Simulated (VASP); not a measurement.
Write the native input for VASP 6.6.1 that does the following.

| Quantity | Value |
| --- | --- |
| Task | single point |
| Functional | PBE |
| Potentials or basis | VASP PAW PBE potentials, release 64 (Si, C) |
| Cutoff | 600 eV |
| k mesh | 4 × 4 × 4 |
| Occupations | gaussian, width 0.2 eV |
| Spin | no spin polarisation |
| Dipole correction | no |
| Further INCAR settings | ALGO = Normal; EDIFF = 1e-06; NBANDS = 23 |

The structure of Si4C3 lies in POSCAR:

```
Si4C3
1.0
    3.1295529893      1.8068482608      2.5535775473
   -3.1295529893      1.8068482608      2.5535775473
    0.0000000000     -3.6136965217      2.5535775473
Si C
4 3
Direct
    0.5000000000      0.5000000000      0.5000000000
    0.5000000000      0.5000000000      0.0000000000
    0.0000000000      0.5000000000      0.5000000000
    0.5000000000      0.0000000000      0.5000000000
    0.0000000000      0.0000000000      0.5000000000
    0.5000000000      0.0000000000      0.0000000000
    0.0000000000      0.5000000000      0.0000000000
```

The cell was generated, and may not be a known phase.

These files were run (other wordings do the same):

INCAR

```
SYSTEM = Si4C3
PREC     = Accurate       ! precision mode
ENCUT    = 600            ! plane-wave cutoff, eV
EDIFF    = 1E-6           ! SCF threshold, eV
ISMEAR   = 0              ! smearing method
SIGMA    = 0.2            ! smearing width, eV
LREAL    = .FALSE.        ! projectors in reciprocal space
LASPH    = .TRUE.         ! aspherical terms in the spheres
NELM     = 120            ! most SCF steps
ALGO     = Normal         ! electronic algorithm
ISIF     = 2              ! what is computed and relaxed
LWAVE    = .FALSE.        ! write WAVECAR
LCHARG   = .FALSE.        ! write CHGCAR
GGA      = PE             ! functional
NBANDS   = 23             ! bands
GGA_COMPAT= .FALSE.
```

KPOINTS

```
regular mesh
0
G
  4 4 4
  0 0 0
```

Potentials or basis: VASP PAW PBE potentials, release 64 (Si, C).

Launch:

```sh
$ cat potpaw_PBE.64/Si/POTCAR potpaw_PBE.64/C/POTCAR > POTCAR
$ mpirun -np 1 vasp_std > vasp.out
```

Results of the run:

```
Pressure               : 0.0 GPa
Band gap on the k mesh : zero (bands 14 and 15 overlap by 2.11 eV)
```

It took 18 s on 1 thread of Intel(R) Xeon(R) Processor (Emerald Rapids), with other jobs on the host, peak memory 0.21 GiB.
